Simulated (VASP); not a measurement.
Input of a VASP 6.6.1 run:

INCAR

```
SYSTEM = Pd
PREC = Accurate
ENCUT = 500
EDIFF = 1E-6
ISMEAR = 0
SIGMA = 0.1
LREAL = .False.
LASPH = .True.
NELM = 120
ALGO = Normal
ISIF = 2
LWAVE = .False.
LCHARG = .True.
LELF = .True.
LVHAR = .True.
NBANDS = 11
GGA_COMPAT = .False.
```

File KPOINTS:

```
regular mesh
0
Gamma
  8 8 8
  0 0 0
```

File POSCAR:

```
Pd
1.0
   -1.5431889841      1.5431889841      1.5431889841
    1.5431889841     -1.5431889841      1.5431889841
    1.5431889841      1.5431889841     -1.5431889841
Pd
1
Direct
    0.0000000000      0.0000000000      0.0000000000
```

Potentials or basis: VASP PAW LDA potentials, release 64 (Pd).

Run with:

```sh
$ cat potpaw_LDA.64/Pd/POTCAR > POTCAR
$ mpirun -np 1 vasp_std > vasp.out
```

Q: Predict the pressure.

A: -5.5 GPa.

Q: Predict the band gap on the k mesh.

A: Zero (bands 5 and 6 overlap by 1.58 eV).

Caveat: the cell stands under tension.

The LDA single point behind this took 3.8 s (wall time) on one MPI rank of Intel Xeon 8481C. The host was shared with other jobs.
